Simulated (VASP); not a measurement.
# Rb (P2_1/m) in VASP: single point with PBEsol

Aim: the single point of Rb with PBEsol.

All numbers are computed with VASP 6.6.1; they aren't measurements. Logs are shortened: lines on timing, memory, paths and dates and some standing lists are left out, and cuts for length are marked.

## 1. The cell of the first run

The structure is monoclinic, space group P2_1/m (No. 11). The conventional cell has a = 5.052 Å, b = 16.884 Å, c = 5.089 Å, α = 90.00°, β = 119.28°, γ = 90.00°.

## 2. Single point, PBEsol

The input, INCAR:

```
SYSTEM = Rb
  PREC = Accurate
  ENCUT = 520
  EDIFF = 1E-7
  ISMEAR = -1
  SIGMA = 0.05
  LREAL = .FALSE.
  LASPH = .TRUE.
  NELM = 100
  ALGO = Normal
  ISIF = 2
  LWAVE = .FALSE.
  LCHARG = .FALSE.
  GGA = PS
  NBANDS = 26
```

The input, KPOINTS:

```
Automatic mesh
0
G
  8 8 2
  0 0 0
```

The input, POSCAR:

```
Rb
1.0
    5.0887800000     -0.0424065000      0.0000000000
   -2.5811151083      4.4282162500      0.0000000000
    0.0000000000      0.0000000000     16.8837260000
Rb
4
Direct
    0.0000000000      0.0000000000      0.0000000000
    0.3333333333      0.6666666667      0.7500000000
    0.0000000000      0.0000000000      0.5000000000
    0.6666666667      0.3333333333      0.2500000000
```

Potentials or basis: VASP PAW PBE potentials, release 64 (Rb_sv).

Command:

```console
$ cat potpaw_PBE.64/Rb_sv/POTCAR > POTCAR
$ mpirun -np 1 vasp_std > vasp.out
```

OUTCAR:

```text
SYSTEM = Rb
   PREC = Accurate
   ENCUT = 520
   EDIFF = 1E-7
   ISMEAR = -1
   LREAL = .FALSE.
   LASPH = .TRUE.
   NELM = 100
   ISIF = 2
   GGA = PS

 ion  position               nearest neighbor table
   1  0.000  0.000  0.000-   4 5.13   2 5.13   4 5.14   2 5.14   2 5.15   4 5.15
   2  0.333  0.667  0.750-   1 5.13   3 5.13   1 5.14   3 5.14   1 5.15   3 5.15
   3  0.000  0.000  0.500-   4 5.13   2 5.13   4 5.14   2 5.14   2 5.15   4 5.15
   4  0.667  0.333  0.250-   1 5.13   3 5.13   1 5.14   3 5.14   1 5.15   3 5.15

  LATTYP: Found a simple monoclinic cell.
 ALAT       =     5.0520996004
 B/A-ratio  =     3.3419226333
 C/A-ratio  =     1.0072954006
 COS(beta)  =    -0.4891096523

  Lattice vectors:

 A1 = (   2.5076648917,   4.3858097500,   0.0000000000)
 A2 = (   0.0000000000,   0.0000000000, -16.8837260000)
 A3 = (  -5.0887800000,   0.0424065000,   0.0000000000)

Analysis of symmetry for initial positions (statically):
=====================================================================
 Subroutine PRICEL returns:
 Original cell was already a primitive cell.

 Routine SETGRP: Setting up the symmetry group for a
 simple monoclinic supercell.

 Subroutine GETGRP returns: Found  4 space group operations
 (whereof  2 operations were pure point group operations)
 out of a pool of  4 trial point group operations.

The static configuration has the point symmetry S_2 .
 The point group associated with its full space group is C_2h.

Analysis of symmetry for dynamics (positions and initial velocities):
=====================================================================
 Subroutine PRICEL returns:
 Original cell was already a primitive cell.

 Routine SETGRP: Setting up the symmetry group for a
 simple monoclinic supercell.

 Subroutine GETGRP returns: Found  4 space group operations
 (whereof  2 operations were pure point group operations)
 out of a pool of  4 trial point group operations.

The dynamic configuration has the point symmetry S_2 .
 The point group associated with its full space group is C_2h.

 Subroutine INISYM returns: Found  4 space group operations
 (whereof  2 operations are pure point group operations),
 and found     1 'primitive' translations

----------------------------------------------------------------------------------------

                                     Primitive cell

  volume of cell :     378.6135
[... 85 lines left out ...]
   ISTART =      0    job   : 0-new  1-cont  2-samecut
   ICHARG =      2    charge: 1-file 2-atom 10-const
   ISPIN  =      1    spin polarized calculation?
   LNONCOLLINEAR =      F non collinear calculations
   LSORBIT =      F    spin-orbit coupling
   LASPH  =      T    aspherical Exc in radial PAW
   ENCUT  =  520.0 eV  38.22 Ry    6.18 a.u.   9.46  9.53 31.39*2*pi/ulx,y,z
   NELM   =    100;   NELMIN=  2; NELMDL= -5     # of ELM steps
   EDIFF  = 0.1E-06   stopping-criterion for ELM
   LREAL  =      F    real-space projection
   EDIFFG = 0.1E-05   stopping-criterion for IOM
   NSW    =      0    number of steps for IOM
   IBRION =     -1    ionic relax: 0-MD 1-quasi-New 2-CG
   NFREE  =      0    steps in history (QN), initial steepest desc. (CG)
   ISIF   =      2    stress and relaxation
   ISYM   =      2    0-nonsym 1-usesym 2-fastsym
   POTIM  = 0.5000    time-step for ionic-motion
   TEBEG  =    0.0;   TEEND  =   0.0 temperature during run
   PSTRESS=    0.0 pullay stress
   NELECT =      36.0000    total number of electrons
   NUPDOWN=      -1.0000    fix difference up-down
   EMIN   =  10.00;   EMAX   =-10.00  energy-range for DOS
   EFERMI =   0.00;   METHOD = LEGACY
   ISMEAR =    -1;   SIGMA  =   0.05  broadening in eV -4-tet -1-fermi 0-gaus
   EFERMI_NEDOS =   21; number of points for ismear=-14 and -15
   IALGO  =     38    algorithm
   IMIX   =      4    mixing-type and parameters
     AMIX     =   0.40;   BMIX     =  1.00
     AMIX_MAG =   1.60;   BMIX_MAG =  1.00
  volume/ion in A,a.u.               =      94.65       638.75
  Fermi-wavevector in a.u.,A,eV,Ry     =   0.747212  1.412025  7.596476  0.558325
  Thomas-Fermi vector in A             =   1.843214
   LORBIT       =      0    0 simple, 1 ext, 2 COOP (PROOUT), +10 PAW based schemes
   GGA     = PS    functional components
   LHFCALC =     F    Hartree Fock is set to
   AEXX    =    0.0000 exact exchange contribution
   IVDW    =     0    specifies the selected vdW correction
   LEPSILON=     F    determine dielectric tensor
   LRPA    =     F    only Hartree local field effects (RPA)
 non-spin polarized calculation
  energy-cutoff  :      520.00
  volume of cell :      378.61
 maximum number of plane-waves:     10252
 NGX is ok and might be reduce to    40

 number of electron      36.0000000 magnetization

 Free energy of the ion-electron system (eV)
  ---------------------------------------------------
  ext. energy  EPLUGINS =         0.00000000
  ---------------------------------------------------
  free energy    TOTEN  =        -4.09312131 eV

  energy without entropy =       -4.05979739  energy(sigma->0) =       -4.07645935

 E-fermi :  -0.1805     XC(G=0):  -5.4234

 val. band max:       -0.1915773331   @ k =   0.2500   0.0000   0.5000
 cond. band min:      -0.1709577295   @ k =   0.1250   0.3750   0.5000
 fundamental gap:      0.0206196037
 Fermi energy:        -0.1804711262

 k-point     1 :       0.0000    0.0000    0.0000
  band No.  band energies     occupation
      1     -29.0124      2.00000
      2     -29.0112      2.00000
      3     -29.0106      2.00000
      4     -29.0094      2.00000
      5     -13.1435      2.00000
      6     -13.1048      2.00000
[... 685 lines left out ...]
     25       1.5099      0.00000
     26       1.6270      0.00000

 [... further k-points ...]
[... 5 lines left out ...]
  --------------------------------------------------------------------------------------
  -------------------------------------------------------------------------------------
  Total       -0.4540154     -0.4525978     -0.6223018      0.0366489      0.0000000      0.0000000
  in kB       -1.9212553     -1.9152561     -2.6333918      0.1550870      0.0000000      0.0000000
  external PRESSURE =      -2.1566344 kB  Pullay stress =       0.0000000 kB

 VOLUME and BASIS-vectors are now :
 -----------------------------------------------------------------------------
  energy-cutoff  :      520.00
  volume of cell :      378.61
      direct lattice vectors                 reciprocal lattice vectors
     5.088780000 -0.042406500  0.000000000     0.197469931  0.115101114  0.000000000
    -2.581115108  4.428216250  0.000000000     0.001891057  0.226926821  0.000000000
     0.000000000  0.000000000 16.883726000     0.000000000  0.000000000  0.059228632

 POSITION                                       TOTAL-FORCE (eV/Angst)
 -----------------------------------------------------------------------------------
      0.00000      0.00000      0.00000         0.000000      0.000000      0.000000
     -0.02448      2.93801     12.66279        -0.002765     -0.000006     -0.000000
      0.00000      0.00000      8.44186         0.000000      0.000000      0.000000
      2.53215      1.44780      4.22093         0.002765      0.000006      0.000000
 -----------------------------------------------------------------------------------
    total drift:                                0.000000      0.000000      0.000000

  FREE ENERGIE OF THE ION-ELECTRON SYSTEM (eV)
  ---------------------------------------------------
  free  energy   TOTEN  =        -4.0931213084 eV

  energy  without entropy=       -4.0597973893  energy(sigma->0) =       -4.07645935
```

It took 12 min on 1 thread of Intel Xeon 8481C, shared host; peak memory 0.78 GiB.

Results:

| Property | Result |
| --- | --- |
| Free energy | -4.0931 eV |
| Pressure | -0.2 GPa |
| Band gap on the k mesh | zero (bands 18 and 19 overlap by 1.89 eV) |

Forces on the atoms (eV/Å):
```
Rb   0.000  0.000  0.000
Rb  -0.003  0.000  0.000
Rb   0.000  0.000  0.000
Rb   0.003  0.000  0.000
```

Caveat: the PAW data sets were made with another functional, which shifts forces and pressure a little.

The gap in the log of VASP goes by the Fermi energy; the results here count the filled bands.